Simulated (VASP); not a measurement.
# Li (Fm-3m) in VASP: a series of runs, part 2 of 2

VASP 6.6.1. The steps go on from the part before.

## 3. Relaxation of cell and atoms, LDA, target pressure 15 GPa, at which the enthalpy is minimised

This run uses another cell than the first one, of 11.96 Å³/atom.

Contents of INCAR:

```
PREC = Accurate
ENCUT = 750
EDIFF = 1E-7
ISMEAR = 0
SIGMA = 0.1
LREAL = False
LASPH = True
NELM = 120
ALGO = Normal
ISIF = 3
LWAVE = False
LCHARG = False
GGA = CA
IBRION = 2
NSW = 70
EDIFFG = -0.004
PSTRESS = 150.0
GGA_COMPAT = False
NELMIN = 4
```

Contents of KPOINTS:

```
regular mesh
0
Gamma
  18 18 18
```

Contents of POSCAR:

```
Li
1.0
    0.0000000000      1.8149719225      1.8149719225
    1.8149719225      0.0000000000      1.8149719225
    1.8149719225      1.8149719225      0.0000000000
Li
1
Direct
    0.0000000000      0.0000000000      0.0000000000
```

Potentials or basis: VASP PAW LDA potentials, release 64 (Li_sv).

The run is started by

```bash
$ cat potpaw_LDA.64/Li_sv/POTCAR > POTCAR
$ mpirun -np 1 vasp_std > vasp.out
```

OUTCAR:

```text
PREC = Accurate
   ENCUT = 750
   EDIFF = 1E-7
   ISMEAR = 0
   LREAL = False
   LASPH = True
   NELM = 120
   ISIF = 3
   GGA = CA
   IBRION = 2
   NSW = 70
   EDIFFG = -0.004
   PSTRESS = 150.0
   NELMIN = 4

 ion  position               nearest neighbor table
   1  0.000  0.000  0.000-

  LATTYP: Found a face centered cubic cell.
 ALAT       =     3.6299438450

  Lattice vectors:

 A1 = (   0.0000000000,   1.8149719225,   1.8149719225)
 A2 = (   1.8149719225,   0.0000000000,   1.8149719225)
 A3 = (   1.8149719225,   1.8149719225,   0.0000000000)

Analysis of symmetry for initial positions (statically):
=====================================================================
 Subroutine PRICEL returns:
 Original cell was already a primitive cell.

 Routine SETGRP: Setting up the symmetry group for a
 face centered cubic supercell.

 Subroutine GETGRP returns: Found 48 space group operations
 (whereof 48 operations were pure point group operations)
 out of a pool of 48 trial point group operations.

The static configuration has the point symmetry O_h .

Analysis of symmetry for dynamics (positions and initial velocities):
=====================================================================
 Subroutine PRICEL returns:
 Original cell was already a primitive cell.

 Routine SETGRP: Setting up the symmetry group for a
 face centered cubic supercell.

 Subroutine GETGRP returns: Found 48 space group operations
 (whereof 48 operations were pure point group operations)
 out of a pool of 48 trial point group operations.

The dynamic configuration has the point symmetry O_h .

 Subroutine INISYM returns: Found 48 space group operations
 (whereof 48 operations are pure point group operations),
 and found     1 'primitive' translations

----------------------------------------------------------------------------------------

                                     Primitive cell

  volume of cell :      11.9575

  direct lattice vectors                    reciprocal lattice vectors
     0.000000000  1.814971923  1.814971923    -0.275486355  0.275486355  0.275486355
     1.814971923  0.000000000  1.814971923     0.275486355 -0.275486355  0.275486355
     1.814971923  1.814971923  0.000000000     0.275486355  0.275486355 -0.275486355

  length of vectors
     2.566757908  2.566757908  2.566757908     0.477156364  0.477156364  0.477156364

  position of ions in fractional coordinates (direct lattice)
     0.000000000  0.000000000  0.000000000

  ion indices of the primitive-cell ions
   primitive index   ion index
                 1           1

----------------------------------------------------------------------------------------

 KPOINTS: regular mesh

Automatic generation of k-mesh.
 Grid dimensions read from file:
 generate k-points for:   18   18   18

 Generating k-lattice:

  Cartesian coordinates                     Fractional coordinates (reciprocal lattice)
    -0.015304798  0.015304798  0.015304798     0.055555556  0.000000000  0.000000000
     0.015304798 -0.015304798  0.015304798     0.000000000  0.055555556  0.000000000
     0.015304798  0.015304798 -0.015304798     0.000000000  0.000000000  0.055555556

  Length of vectors
     0.026508687  0.026508687  0.026508687

  Shift w.r.t. Gamma in fractional coordinates (k-lattice)
     0.000000000  0.000000000  0.000000000

 Subroutine IBZKPT returns following result:
 ===========================================

 Found    195 irreducible k-points:

 Following reciprocal coordinates:
            Coordinates               Weight
  0.000000  0.000000  0.000000      1.000000
  0.055556  0.000000  0.000000      8.000000
  0.111111  0.000000  0.000000      8.000000
  0.166667  0.000000  0.000000      8.000000
  0.222222  0.000000  0.000000      8.000000
  0.277778  0.000000  0.000000      8.000000
[... 16 lines left out ...]
 -0.277778  0.055556  0.000000     24.000000
 -0.222222  0.055556  0.000000     24.000000
 [... further k-points ...]
   k-points           NKPTS =    195   k-points in BZ     NKDIM =    195   number of bands    NBANDS=      5
   number of dos      NEDOS =    301   number of ions     NIONS =      1
   total plane-waves  NPLWV =  13824
   dimension x,y,z NGX =    24 NGY =   24 NGZ =   24
   dimension x,y,z NGXF=    48 NGYF=   48 NGZF=   48
   ions per type =               1
   NGX,Y,Z   is equivalent  to a cutoff of  15.54, 15.54, 15.54 a.u.
   NGXF,Y,Z  is equivalent  to a cutoff of  31.09, 31.09, 31.09 a.u.
 SYSTEM =  unknown system
   PREC   = accura    normal or accurate (medium, high low for compatibility)
   ISTART =      0    job   : 0-new  1-cont  2-samecut
   ICHARG =      2    charge: 1-file 2-atom 10-const
   ISPIN  =      1    spin polarized calculation?
   LNONCOLLINEAR =      F non collinear calculations
   LSORBIT =      F    spin-orbit coupling
   LASPH  =      T    aspherical Exc in radial PAW
   ENCUT  =  750.0 eV  55.12 Ry    7.42 a.u.   5.73  5.73  5.73*2*pi/ulx,y,z
   NELM   =    120;   NELMIN=  4; NELMDL= -5     # of ELM steps
   EDIFF  = 0.1E-06   stopping-criterion for ELM
   LREAL  =      F    real-space projection
   EDIFFG = -.4E-02   stopping-criterion for IOM
   NSW    =     70    number of steps for IOM
   IBRION =      2    ionic relax: 0-MD 1-quasi-New 2-CG
   NFREE  =      1    steps in history (QN), initial steepest desc. (CG)
   ISIF   =      3    stress and relaxation
   ISYM   =      2    0-nonsym 1-usesym 2-fastsym
   POTIM  = 0.5000    time-step for ionic-motion
   TEBEG  =    0.0;   TEEND  =   0.0 temperature during run
   PSTRESS=  150.0 pullay stress
   NELECT =       3.0000    total number of electrons
   NUPDOWN=      -1.0000    fix difference up-down
   EMIN   =  10.00;   EMAX   =-10.00  energy-range for DOS
   EFERMI =   0.00;   METHOD = LEGACY
   ISMEAR =     0;   SIGMA  =   0.10  broadening in eV -4-tet -1-fermi 0-gaus
   EFERMI_NEDOS =   21; number of points for ismear=-14 and -15
   IALGO  =     38    algorithm
   IMIX   =      4    mixing-type and parameters
     AMIX     =   0.40;   BMIX     =  1.00
     AMIX_MAG =   1.60;   BMIX_MAG =  1.00
  volume/ion in A,a.u.               =      11.96        80.69
  Fermi-wavevector in a.u.,A,eV,Ry     =   1.032528  1.951196 14.505374  1.066115
  Thomas-Fermi vector in A             =   2.166731
   LORBIT       =      0    0 simple, 1 ext, 2 COOP (PROOUT), +10 PAW based schemes
   GGA     = CA    functional components
   LHFCALC =     F    Hartree Fock is set to
   AEXX    =    0.0000 exact exchange contribution
   IVDW    =     0    specifies the selected vdW correction
   LEPSILON=     F    determine dielectric tensor
   LRPA    =     F    only Hartree local field effects (RPA)
 conjugate gradient relaxation of ions
 non-spin polarized calculation
 Gauss-broadening in eV      SIGMA  =   0.10
  energy-cutoff  :      750.00
  volume of cell :       11.96
 maximum number of plane-waves:       568
   NGX = 11   NGY = 11   NGZ = 11

--------------------------------------- Ionic step        1  -------------------------------------------

 number of electron       3.0000002 magnetization

 Free energy of the ion-electron system (eV)
  ---------------------------------------------------
  ext. energy  EPLUGINS =         0.00000000
  ---------------------------------------------------
  free energy    TOTEN  =        -1.81901430 eV

  energy without entropy =       -1.81732560  energy(sigma->0) =       -1.81816995

------------------------ aborting loop because EDIFF is reached ----------------------------------------

  FORCE on cell =-STRESS in cart. coord.  units (eV):
  Direction    XX          YY          ZZ          XY          YZ          ZX
  --------------------------------------------------------------------------------------
  -------------------------------------------------------------------------------------
  Total        1.0937212      1.0937212      1.0937212     -0.0000000     -0.0000000     -0.0000000
  in kB      146.5471819    146.5471819    146.5471819     -0.0000000     -0.0000000     -0.0000000
  external PRESSURE =      -3.4528181 kB  Pullay stress =     150.0000000 kB
[... 61 lines left out ...]
--------------------------------------- Ionic step        3  -------------------------------------------

 number of electron       3.0000002 magnetization

 Free energy of the ion-electron system (eV)
  ---------------------------------------------------
  ext. energy  EPLUGINS =         0.00000000
  ---------------------------------------------------
  free energy    TOTEN  =        -1.81274273 eV

  energy without entropy =       -1.81105270  energy(sigma->0) =       -1.81189771

 E-fermi :   2.4767     XC(G=0):  -8.6383

 val. band max:        2.4330922381   @ k =  -0.4444   0.1111   0.0556
 cond. band min:       2.4925094858   @ k =  -0.4444   0.1111   0.0000
 fundamental gap:      0.0594172477
 Fermi energy:         2.4766637272

 k-point     1 :       0.0000    0.0000    0.0000
  band No.  band energies     occupation
      1     -42.4178      2.00000
      2      -1.4633      2.00000
      3      23.0291      0.00000
      4      23.0291      0.00000
      5      23.0291      0.00000
[... 177 lines left out ...]
 k-point    24 :      -0.2222    0.0556    0.0000
  band No.  band energies     occupation
      1     -42.3490      2.00000
      2      -0.2951      2.00000
      3      14.4054      0.00000
      4      19.8946      0.00000
      5      22.1507      0.00000

 [... further k-points ...]

------------------------ aborting loop because EDIFF is reached ----------------------------------------

  FORCE on cell =-STRESS in cart. coord.  units (eV):
  Direction    XX          YY          ZZ          XY          YZ          ZX
  --------------------------------------------------------------------------------------
  -------------------------------------------------------------------------------------
  Total        1.1124311      1.1124311      1.1124311      0.0000000     -0.0000000      0.0000000
  in kB      149.9042549    149.9042549    149.9042549      0.0000000     -0.0000000      0.0000000
  external PRESSURE =      -0.0957451 kB  Pullay stress =     150.0000000 kB
[... 20 lines left out ...]
  energy  without entropy=       -1.8110527005  energy(sigma->0) =       -1.81189771

  enthalpy is  TOTEN    =        -0.6996010650 eV   P V=        1.1131416628

 reached required accuracy - stopping structural energy minimisation
```

CONTCAR:

```text
Li
   1.00000000000000
    -0.0000000000000000    1.8115344127895565    1.8115344127895565
     1.8115344127895565   -0.0000000000000000    1.8115344127895565
     1.8115344127895565    1.8115344127895565   -0.0000000000000000
  Li
     1
Direct
     0.0000000000000000    0.0000000000000000    0.0000000000000000

  0.00000000E+00  0.00000000E+00  0.00000000E+00
```

Wall time 29 s (1 thread of Intel Xeon 8481C, shared host); peak memory 0.13 GiB.

What came out:

```yaml
Free_energy: -1.8127 eV
Relaxed_volume: 11.89 Å³/atom
Relaxed_cell: a = 2.562 Å, b = 2.562 Å, c = 2.562 Å, α = 60.00°, β = 60.00°, γ = 60.00°
Space_group_after_relaxing_to_0.1_Å: Fm-3m (No. 225)
Energy_change_on_relaxing_the_run_minimises_the_enthalpy: +6.3 meV/atom
Ionic_steps: 3
Pressure_after_relaxing: 15.0 GPa
Band_gap_on_the_k_mesh: zero (an odd number of electrons rules out a gap without spin polarisation)
```

Step by step:
```
step  energy change (eV)  largest force (eV/Å)  pressure (GPa)  volume (Å³)
   1              0.0000                0.0000           14.65        11.96
   2              0.0041                0.0000           14.87        11.91
   3              0.0063                0.0000           14.99        11.89
```

Final structure:
```
Li
1.0
     0.00000    1.81153    1.81153
     1.81153    0.00000    1.81153
     1.81153    1.81153    0.00000
Li
1
Cartesian
  0.0000 0.0000 0.0000
```

Caveat: the cell is relaxed towards a set pressure, so the run minimises the enthalpy, not the energy. Zero-point motion and thermal expansion aren't in these numbers.

The gap in the log of VASP goes by the Fermi energy; the results here count the filled bands.